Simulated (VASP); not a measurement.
# BaTiO3 (Pm-3m) in VASP: a series of runs, part 2 of 2

VASP 6.6.1. Earlier steps stand in the parts before.

### 3 Relaxation of cell and atoms, r2SCAN

This run uses another cell than the first one, of 12.74 Å³/atom.

Contents of POSCAR:

```
BaTiO3
1.0
    3.9940458948      0.0000000000      0.0000000000
    0.0000000000      3.9940458948      0.0000000000
    0.0000000000      0.0000000000      3.9940458948
Ba Ti O
1 1 3
Direct
    0.5000000000      0.5000000000      0.5000000000
    0.0000000000      0.0000000000      0.0000000000
    0.5000000000      0.0000000000      0.0000000000
    0.0000000000      0.5000000000      0.0000000000
    0.0000000000      0.0000000000      0.5000000000
```

Contents of INCAR.step1:

```
SYSTEM = BaTiO3
ALGO = Normal
EDIFF = 1E-5
EDIFFG = -0.005
ENCUT = 660
GGA = PE
GGA_COMPAT = .False.
IBRION = 2
ISIF = 3
ISMEAR = 0
LASPH = .True.
LCHARG = .False.
LREAL = .False.
LWAVE = .True.
NELM = 120
NELMIN = 4
NSW = 100
PREC = Accurate
SIGMA = 0.05
```

Contents of INCAR.step2:

```
SYSTEM = BaTiO3
ALGO = Normal
EDIFF = 1E-7
EDIFFG = -0.01
ENCUT = 660
GGA_COMPAT = .False.
IBRION = 2
ISIF = 3
ISMEAR = 0
ISTART = 1
LASPH = .True.
LCHARG = .False.
LMIXTAU = .True.
LREAL = .False.
LWAVE = .False.
METAGGA = R2SCAN
NELM = 120
NELMIN = 4
NSW = 50
PREC = Accurate
SIGMA = 0.05
```

Contents of KPOINTS:

```
k-points
0
Gamma
  6 6 6
  0 0 0
```

Potentials or basis: VASP PAW PBE potentials, release 64 (Ba_sv, Ti_sv, O).

On the command line:

```
$ cat potpaw_PBE.64/Ba_sv/POTCAR potpaw_PBE.64/Ti_sv/POTCAR potpaw_PBE.64/O/POTCAR > POTCAR
$ cp INCAR.step1 INCAR
$ mpirun -np 1 vasp_std > vasp.out
$ cp INCAR.step2 INCAR
$ mpirun -np 1 vasp_std > vasp.out
```

OUTCAR:

```text
SYSTEM = BaTiO3
   EDIFF = 1E-7
   EDIFFG = -0.01
   ENCUT = 660
   IBRION = 2
   ISIF = 3
   ISMEAR = 0
   ISTART = 1
   LASPH = .True.
   LREAL = .False.
   METAGGA = R2SCAN
   NELM = 120
   NELMIN = 4
   NSW = 50
   PREC = Accurate

 ion  position               nearest neighbor table
   1  0.500  0.500  0.500-   3 2.82   4 2.82   5 2.82   3 2.82   4 2.82   3 2.82   5 2.82   3 2.82
                             4 2.82   5 2.82   4 2.82   5 2.82   2 3.46   2 3.46   2 3.46   2 3.46
   2  0.000  0.000  0.000-   3 2.00   4 2.00   5 2.00   5 2.00   4 2.00   3 2.00   1 3.46   1 3.46
                             1 3.46   1 3.46   1 3.46   1 3.46   1 3.46   1 3.46
   3  0.500  0.000  0.000-   2 2.00   2 2.00   1 2.82   1 2.82   1 2.82   1 2.82
   4  0.000  0.500  0.000-   2 2.00   2 2.00   1 2.82   1 2.82   1 2.82   1 2.82
   5  0.000  0.000  0.500-   2 2.00   2 2.00   1 2.82   1 2.82   1 2.82   1 2.82

  LATTYP: Found a simple cubic cell.
 ALAT       =     3.9940458948

  Lattice vectors:

 A1 = (   3.9940458948,   0.0000000000,   0.0000000000)
 A2 = (   0.0000000000,   3.9940458948,   0.0000000000)
 A3 = (   0.0000000000,   0.0000000000,   3.9940458948)

Analysis of symmetry for initial positions (statically):
=====================================================================
[... 166 lines left out ...]

 number of electron      39.9999999 magnetization

 Free energy of the ion-electron system (eV)
  ---------------------------------------------------
  ext. energy  EPLUGINS =         0.00000000
  ---------------------------------------------------
  free energy    TOTEN  =       -74.24402108 eV

  energy without entropy =      -74.24402108  energy(sigma->0) =      -74.24402108

------------------------ aborting loop because EDIFF is reached ----------------------------------------

  FORCE on cell =-STRESS in cart. coord.  units (eV):
  Direction    XX          YY          ZZ          XY          YZ          ZX
  --------------------------------------------------------------------------------------
  -------------------------------------------------------------------------------------
  Total        0.7202297      0.7202297      0.7202297      0.0000000      0.0000000      0.0000000
  in kB       18.1110021     18.1110021     18.1110021      0.0000000      0.0000000      0.0000000
  external PRESSURE =      18.1110021 kB  Pullay stress =       0.0000000 kB
[... 65 lines left out ...]
--------------------------------------- Ionic step        3  -------------------------------------------

 number of electron      39.9999997 magnetization

 Free energy of the ion-electron system (eV)
  ---------------------------------------------------
  ext. energy  EPLUGINS =         0.00000000
  ---------------------------------------------------
  free energy    TOTEN  =       -74.24757263 eV

  energy without entropy =      -74.24757263  energy(sigma->0) =      -74.24757263

 E-fermi :   3.8235     XC(G=0): -11.8976

 val. band max:        3.5017869928   @ k =   0.5000   0.5000   0.5000
 cond. band min:       5.6280473063   @ k =   0.0000   0.0000   0.0000
 fundamental gap:      2.1262603135
 Fermi energy:         3.8234923795

 k-point     1 :       0.0000    0.0000    0.0000
  band No.  band energies     occupation
      1     -55.3974      2.00000
      2     -30.5533      2.00000
      3     -30.5533      2.00000
      4     -30.5533      2.00000
      5     -21.9753      2.00000
      6     -14.3507      2.00000
[... 561 lines left out ...]
  FREE ENERGIE OF THE ION-ELECTRON SYSTEM (eV)
  ---------------------------------------------------
  free  energy   TOTEN  =       -74.2475726328 eV

  energy  without entropy=      -74.2475726328  energy(sigma->0) =      -74.24757263

 reached required accuracy - stopping structural energy minimisation
```

OUTCAR.step1:

```text
SYSTEM = BaTiO3
   EDIFF = 1E-5
   EDIFFG = -0.005
   ENCUT = 660
   GGA = PE
   IBRION = 2
   ISIF = 3
   ISMEAR = 0
   LASPH = .True.
   LREAL = .False.
   NELM = 120
   NELMIN = 4
   NSW = 100
[... 366 lines left out ...]
 cond. band min:       5.3740186891   @ k =   0.0000   0.0000   0.0000
 fundamental gap:      1.7030363314
 Fermi energy:         3.9746839887

 k-point     1 :       0.0000    0.0000    0.0000
  band No.  band energies     occupation
      1     -53.0555      2.00000
      2     -29.2556      2.00000
      3     -29.2556      2.00000
      4     -29.2556      2.00000
      5     -21.1906      2.00000
      6     -13.1724      2.00000
[... 561 lines left out ...]
  FREE ENERGIE OF THE ION-ELECTRON SYSTEM (eV)
  ---------------------------------------------------
  free  energy   TOTEN  =       -39.9934437457 eV

  energy  without entropy=      -39.9934437457  energy(sigma->0) =      -39.99344375

 reached required accuracy - stopping structural energy minimisation
```

Wall time 12 min (1 thread of Oxide Virtual Turin-like, shared host); peak memory 0.22 GiB.

Results:

```yaml
Free_energy: -74.2476 eV
Relaxed_volume: 12.87 Å³/atom
Relaxed_cell: a = 4.007 Å, b = 4.007 Å, c = 4.007 Å, α = 90.00°, β = 90.00°, γ = 90.00°
Space_group_after_relaxing_to_0.1_Å: Pm-3m (No. 221)
Energy_gained_by_relaxing: 0.7 meV/atom
Ionic_steps: 3
Pressure_after_relaxing: 0.0 GPa
Band_gap_on_the_k_mesh: 2.13 eV (least direct gap 2.29 eV)
```

The path:
| step | energy change (eV) | largest force (eV/Å) | pressure (GPa) | volume (Å³) |
| --- | --- | --- | --- | --- |
| 1 | 0.0000 | 0.0000 | 1.81 | 63.71 |
| 2 | 0.0007 | 0.0000 | -1.91 | 65.05 |
| 3 | -0.0036 | 0.0000 | 0.00 | 64.35 |

Final structure:
```cif
data_structure
_symmetry_space_group_name_H-M 'P 1'
_symmetry_Int_Tables_number 1
_cell_length_a 4.0072
_cell_length_b 4.0072
_cell_length_c 4.0072
_cell_angle_alpha 90.000
_cell_angle_beta 90.000
_cell_angle_gamma 90.000
_cell_volume 64.35
loop_
_atom_site_label
_atom_site_type_symbol
_atom_site_fract_x
_atom_site_fract_y
_atom_site_fract_z
_atom_site_occupancy
Ba1 Ba 0.50000 0.50000 0.50000 1
Ti1 Ti 0.00000 0.00000 0.00000 1
O1 O 0.50000 0.00000 0.00000 1
O2 O 0.00000 0.50000 0.00000 1
O3 O 0.00000 0.00000 0.50000 1
```

Caveat: the PAW data sets were made with another functional, which shifts forces and pressure a little; spin-orbit coupling is left out, which moves the levels of the heavy elements. r2SCAN opens gaps a little over a GGA but as a rule still falls short of measured ones.
